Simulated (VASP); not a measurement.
# NbCoGe2 (Pnma) in VASP: single point with LDA

Aim: the single point of NbCoGe2 with LDA.

Program: VASP 6.6.1. These are calculated values, not measurements. Logs are shortened: lines on timing, memory, paths and dates and some standing lists are left out, and cuts for length are marked.

## 1. The cell of the first run

It takes space group Pnma (No. 62, orthorhombic). The conventional cell has a = 6.963 Å, b = 3.595 Å, c = 9.444 Å, α = 90.00°, β = 90.00°, γ = 90.00°. Nb (site symmetry m) has 9 Ge at 2.69 to 3.05 Å and 5 Co at 3.10 to 3.44 Å and 4 Nb at 3.58 to 3.59 Å within 3.6 Å. Ge (site symmetry m) has 2 Ge at 2.10 Å and 2 Co at 2.15 to 2.36 Å and 4 Nb at 2.81 to 2.84 Å within 2.9 Å. Ge (site symmetry m) has 2 Ge at 2.10 Å and 3 Co at 2.45 to 2.67 Å and 2 Nb at 2.69 to 2.76 Å within 2.8 Å. Within 2.9 Å of Co (site symmetry m) lie 5 Ge at 2.15 to 2.67 Å and 2 Co at 2.89 Å.

## 2. Single point, LDA

INCAR

```
PREC     = Accurate       # precision mode
ENCUT    = 520            # plane-wave cutoff, eV
EDIFF    = 1E-7           # SCF threshold, eV
ISMEAR   = -1             # smearing method
SIGMA    = 0.0268         # smearing width, eV
LREAL    = Auto         
LASPH    = T              # aspherical terms in the spheres
NELM     = 80             # most SCF steps
ALGO     = Normal         # electronic algorithm
ISIF     = 2              # what is computed and relaxed
LWAVE    = F              # write WAVECAR
LCHARG   = F              # write CHGCAR
NBANDS   = 114            # bands
KPAR     = 4
```

KPOINTS

```
regular mesh
0
Gamma
  5 9 4
```

POSCAR

```
NbCoGe2
1.0
    6.9630650000      0.0000000000      0.0000000000
    0.0000000000      3.5947670000      0.0000000000
    0.0000000000      0.0000000000      9.4438790000
Nb Ge Co
4 8 4
Direct
    0.1350000000      0.2500000000      0.1300000000
    0.3650000000      0.7500000000      0.6300000000
    0.6350000000      0.2500000000      0.3700000000
    0.8650000000      0.7500000000      0.8700000000
    0.1700000000      0.2500000000      0.8080000000
    0.3300000000      0.7500000000      0.3080000000
    0.6700000000      0.2500000000      0.6920000000
    0.8300000000      0.7500000000      0.1920000000
    0.2420000000      0.2500000000      0.4040000000
    0.2580000000      0.7500000000      0.9040000000
    0.7420000000      0.2500000000      0.0960000000
    0.7580000000      0.7500000000      0.5960000000
    0.9950000000      0.2500000000      0.6200000000
    0.5050000000      0.7500000000      0.1200000000
    0.4950000000      0.2500000000      0.8800000000
    0.0050000000      0.7500000000      0.3800000000
```

Potentials or basis: VASP PAW LDA potentials, release 64 (Nb_sv, Ge_d, Co).

The run is started by

```bash
$ cat potpaw_LDA.64/Nb_sv/POTCAR potpaw_LDA.64/Ge_d/POTCAR potpaw_LDA.64/Co/POTCAR > POTCAR
$ mpirun -np 4 vasp_std > vasp.out
```

OUTCAR:

```text
PREC = Accurate
   ENCUT = 520
   EDIFF = 1E-7
   ISMEAR = -1
   LREAL = Auto
   LASPH = T
   NELM = 80
   ISIF = 2

 ion  position               nearest neighbor table
   1  0.135  0.250  0.130-   9 2.69  11 2.76   6 2.81   6 2.81   8 2.84   8 2.84  10 2.92  10 2.92

   2  0.365  0.750  0.630-  10 2.69  12 2.76   5 2.81   5 2.81   7 2.84   7 2.84   9 2.92   9 2.92

   3  0.635  0.250  0.370-  11 2.69   9 2.76   8 2.81   8 2.81   6 2.84   6 2.84  12 2.92  12 2.92
[... 11 lines left out ...]
   9  0.242  0.250  0.404-   6 2.10   6 2.10  16 2.45  16 2.45  13 2.67   1 2.69   3 2.76   2 2.92
                             2 2.92
  10  0.258  0.750  0.904-   5 2.10   5 2.10  15 2.45  15 2.45  14 2.67   2 2.69   4 2.76   1 2.92
                             1 2.92
  11  0.742  0.250  0.096-   8 2.10   8 2.10  14 2.45  14 2.45  15 2.67   3 2.69   1 2.76   4 2.92
                             4 2.92
  12  0.758  0.750  0.596-   7 2.10   7 2.10  13 2.45  13 2.45  16 2.67   4 2.69   2 2.76   3 2.92
                             3 2.92
  13  0.995  0.250  0.620-   5 2.15   7 2.36  12 2.45  12 2.45   9 2.67  16 2.89  16 2.89
  14  0.505  0.750  0.120-   6 2.15   8 2.36  11 2.45  11 2.45  10 2.67  15 2.89  15 2.89
  15  0.495  0.250  0.880-   7 2.15   5 2.36  10 2.45  10 2.45  11 2.67  14 2.89  14 2.89
  16  0.005  0.750  0.380-   8 2.15   6 2.36   9 2.45   9 2.45  12 2.67  13 2.89  13 2.89

  LATTYP: Found a simple orthorhombic cell.
 ALAT       =     3.5947670000
 B/A-ratio  =     1.9370003675
 C/A-ratio  =     2.6271185309

  Lattice vectors:

 A1 = (   0.0000000000,  -3.5947670000,   0.0000000000)
 A2 = (   6.9630650000,   0.0000000000,   0.0000000000)
 A3 = (   0.0000000000,   0.0000000000,   9.4438790000)

Analysis of symmetry for initial positions (statically):
=====================================================================
 Subroutine PRICEL returns:
 Original cell was already a primitive cell.

 Routine SETGRP: Setting up the symmetry group for a
 simple orthorhombic supercell.

 Subroutine GETGRP returns: Found  8 space group operations
 (whereof  2 operations were pure point group operations)
 out of a pool of  8 trial point group operations.

The static configuration has the point symmetry S_2 .
 The point group associated with its full space group is D_2h.

Analysis of symmetry for dynamics (positions and initial velocities):
=====================================================================
 Subroutine PRICEL returns:
 Original cell was already a primitive cell.

 Routine SETGRP: Setting up the symmetry group for a
 simple orthorhombic supercell.

 Subroutine GETGRP returns: Found  8 space group operations
 (whereof  2 operations were pure point group operations)
[... 140 lines left out ...]
   TEBEG  =    0.0;   TEEND  =   0.0 temperature during run
   PSTRESS=    0.0 pullay stress
   NELECT =     200.0000    total number of electrons
   NUPDOWN=      -1.0000    fix difference up-down
   EMIN   =  10.00;   EMAX   =-10.00  energy-range for DOS
   EFERMI =   0.00;   METHOD = LEGACY
   ISMEAR =    -1;   SIGMA  =   0.03  broadening in eV -4-tet -1-fermi 0-gaus
   EFERMI_NEDOS =   21; number of points for ismear=-14 and -15
   IALGO  =     38    algorithm
   IMIX   =      4    mixing-type and parameters
     AMIX     =   0.40;   BMIX     =  1.00
     AMIX_MAG =   1.60;   BMIX_MAG =  1.00
  volume/ion in A,a.u.               =      14.77        99.70
  Fermi-wavevector in a.u.,A,eV,Ry     =   1.548380  2.926014 32.619715  2.397481
  Thomas-Fermi vector in A             =   2.653339
   LORBIT       =      0    0 simple, 1 ext, 2 COOP (PROOUT), +10 PAW based schemes
   GGA     = CA    functional components
   LHFCALC =     F    Hartree Fock is set to
   AEXX    =    0.0000 exact exchange contribution
   IVDW    =     0    specifies the selected vdW correction
   LEPSILON=     F    determine dielectric tensor
   LRPA    =     F    only Hartree local field effects (RPA)
 non-spin polarized calculation
  energy-cutoff  :      520.00
  volume of cell :      236.39
 maximum number of plane-waves:      6392
 NGX is ok and might be reduce to    54

 number of electron     200.0000013 magnetization

 Free energy of the ion-electron system (eV)
  ---------------------------------------------------
  ext. energy  EPLUGINS =         0.00000000
  ---------------------------------------------------
  free energy    TOTEN  =      -112.57164579 eV

  energy without entropy =     -112.55147101  energy(sigma->0) =     -112.56155840

 E-fermi :  10.1332     XC(G=0): -12.8095

 val. band max:       10.1326047697   @ k =   0.0000   0.4444   0.0000
 cond. band min:      10.1351017270   @ k =   0.2000   0.3333   0.0000
 fundamental gap:      0.0024969573
 Fermi energy:        10.1331730317

 k-point     1 :       0.0000    0.0000    0.0000
  band No.  band energies     occupation
      1     -45.1258      2.00000
      2     -45.1248      2.00000
      3     -45.1190      2.00000
      4     -45.1181      2.00000
      5     -21.4595      2.00000
      6     -21.4547      2.00000
[... 2749 lines left out ...]
    111      12.0440      0.00000
    112      12.2047      0.00000

 [... further k-points ...]

 [bands above 112 left out]

------------------------ aborting loop because EDIFF is reached ----------------------------------------

  FORCE on cell =-STRESS in cart. coord.  units (eV):
  Direction    XX          YY          ZZ          XY          YZ          ZX
  --------------------------------------------------------------------------------------
  -------------------------------------------------------------------------------------
  Total      -13.8026895     43.6137511     -2.4460954     -0.0000000      0.0000000      0.0000000
  in kB      -93.5519169    295.6054341    -16.5791537     -0.0000000      0.0000000      0.0000000
  external PRESSURE =      61.8247878 kB  Pullay stress =       0.0000000 kB

 VOLUME and BASIS-vectors are now :
 -----------------------------------------------------------------------------
  energy-cutoff  :      520.00
  volume of cell :      236.39
      direct lattice vectors                 reciprocal lattice vectors
     6.963065000  0.000000000  0.000000000     0.143614917  0.000000000  0.000000000
     0.000000000  3.594767000  0.000000000     0.000000000  0.278182146  0.000000000
     0.000000000  0.000000000  9.443879000     0.000000000  0.000000000  0.105888693

 POSITION                                       TOTAL-FORCE (eV/Angst)
 -----------------------------------------------------------------------------------
      0.94001      0.89869      1.22770        -0.217943     -0.000000     -0.935932
      2.54152      2.69608      5.94964         0.217943     -0.000000     -0.935932
      4.42155      0.89869      3.49424        -0.217943      0.000000      0.935932
      6.02305      2.69608      8.21617         0.217943      0.000000      0.935932
      1.18372      0.89869      7.63065        -2.861336     -0.000000     -3.486159
      2.29781      2.69608      2.90871         2.861336      0.000000     -3.486159
[... 8 lines left out ...]
      3.44672      0.89869      8.31061        -0.408847      0.000000      1.495563
      0.03482      2.69608      3.58867         0.408847      0.000000      1.495563
 -----------------------------------------------------------------------------------
    total drift:                               -0.000000      0.000000      0.000000

  FREE ENERGIE OF THE ION-ELECTRON SYSTEM (eV)
  ---------------------------------------------------
  free  energy   TOTEN  =      -112.5716457890 eV

  energy  without entropy=     -112.5514710088  energy(sigma->0) =     -112.56155840
```

OSZICAR:

```text
N       E                     dE             d eps       ncg     rms          rms(c)
DAV:   1     0.386776729597E+04    0.38678E+04   -0.76520E+04 12536   0.448E+03
DAV:   2     0.908172134346E+03   -0.29596E+04   -0.28304E+04 10260   0.139E+03
DAV:   3     0.430243563583E+02   -0.86515E+03   -0.84301E+03 10380   0.456E+02
[... 11 lines left out ...]
DAV:  15    -0.112571644983E+03   -0.34586E-04   -0.41469E-04 14224   0.198E-01    0.256E-02
DAV:  16    -0.112571645368E+03   -0.38528E-06   -0.96869E-05 15528   0.103E-01    0.107E-02
DAV:  17    -0.112571644521E+03    0.84741E-06   -0.22927E-05 14984   0.889E-02    0.261E-03
DAV:  18    -0.112571645576E+03   -0.10549E-05   -0.11862E-05 14416   0.371E-02    0.162E-03
DAV:  19    -0.112571645757E+03   -0.18128E-06   -0.20426E-06 10224   0.101E-02    0.628E-04
DAV:  20    -0.112571645789E+03   -0.32047E-07   -0.36216E-07  8744   0.460E-03
   1 F= -.11257165E+03 E0= -.11256156E+03  d E =-.201748E-01
```

stdout:

```text
POSCAR found type information on POSCAR NbGeCo
 POSCAR found :  3 types and      16 ions
 scaLAPACK will be used
 LDA part: xc-table for (Slater(with rela. corr.)+CA(PZ))
 , standard interpolation
 POSCAR, INCAR and KPOINTS ok, starting setup
 FFT: planning ... GRIDC
 FFT: planning ... GRID_SOFT
 FFT: planning ... GRID
 WAVECAR not read
 entering main loop
```

Run time: 25 min. Hardware: 4 MPI ranks of Oxide Virtual Turin-like, shared host; peak memory 0.76 GiB.

What came out:

```yaml
Free_energy: -112.5716 eV
Pressure: 6.2 GPa
Largest_force: 7.136 eV/Å
Band_gap_on_the_k_mesh: zero (bands 100 and 101 overlap by 0.40 eV)
```

Forces in eV/Å, atoms in the order of the input:
```
Nb  -0.218  0.000 -0.936
Nb   0.218  0.000 -0.936
Nb  -0.218  0.000  0.936
Nb   0.218  0.000  0.936
Ge  -2.861  0.000 -3.486
Ge   2.861  0.000 -3.486
Ge  -2.861  0.000  3.486
Ge   2.861  0.000  3.486
Ge  -4.030  0.000  5.889
Ge   4.030  0.000  5.889
Ge  -4.030  0.000 -5.889
Ge   4.030  0.000 -5.889
Co  -0.409  0.000 -1.496
Co   0.409  0.000 -1.496
Co  -0.409  0.000  1.496
Co   0.409  0.000  1.496
```

Stress tensor (GPa, compression positive):
```
-9.36  0.00  0.00
 0.00 29.56  0.00
 0.00  0.00 -1.66
```

Levels at points of the mesh, in eV from the Fermi level:
```tsv
k point	band 98	band 99	band 100	band 101	band 102	band 103
(0.00, 0.00, 0.00)	-0.56	-0.53	-0.32	-0.21	-0.14	-0.04
(0.00, 0.00, 0.50)	-0.65	-0.31	-0.31	0.12	0.12	0.20
```

Caveat: the stress differs along the axes, from -9 to 30 GPa; the run has no spin polarisation; forces of over 1 eV/Å act on the atoms, so gaps and moduli don't describe the material at rest. Spin polarisation is off, so any magnetic state and its effect on volume and gap are missing.
